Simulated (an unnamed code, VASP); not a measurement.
C: VASP beside the unnamed code

```
CELL_PARAMETERS angstrom
0.04007 2.12676 3.56176
1.26799 0.00000 3.57558
1.22792 2.12676 0.01381
ATOMIC_POSITIONS crystal
C 0.16670 0.83330 0.16670
C 0.83330 0.16670 0.83330
```

Change from the starting cell: strain +0.0225 x Voigt [0, 0, 0, 0, 1, 0], atoms carried along.

Alike in both runs: task single point; functional r2SCAN; k mesh 14 × 14 × 14; occupations gaussian, width 0.05 eV; no spin polarisation.

```csv
,VASP,unnamed code
version,VASP 6.6.1,unnamed code
potentials or method,"VASP PAW PBE potentials, release 64 (C)","scalar-relativistic, plane waves, PAW"
plane-wave cutoff (eV),520,500
valence electrons in the cell,8,8
```

```csv
,VASP,unnamed code,unnamed code less VASP
gap on the k mesh at the Fermi level (eV),0.62,0.62,-0.001
least direct gap on the mesh (eV),0.76,0.76,-0.001
pressure (GPa),0.6,0.0,-0.64
"traceless stress, the component that is largest in VASP (GPa)",-0.70,0.05,+0.750
```

VASP's potentials were made for PBE, not for r2SCAN. The functional is the same, so the differences come from potentials, cutoffs and numerics.

Cost of the runs:

- unnamed code: 12 s of wall time on 1 thread of an Intel Xeon at 2.7 GHz, started by `dft run input.yaml --threads 1 --pin off --max-ram 2560MiB --backend cpu --events-out ev --progress --plain --runs-dir out`.

Each run was timed once on a host shared with other jobs, which can slow it. A time includes anything else that the run computed. The unnamed code was a development build.
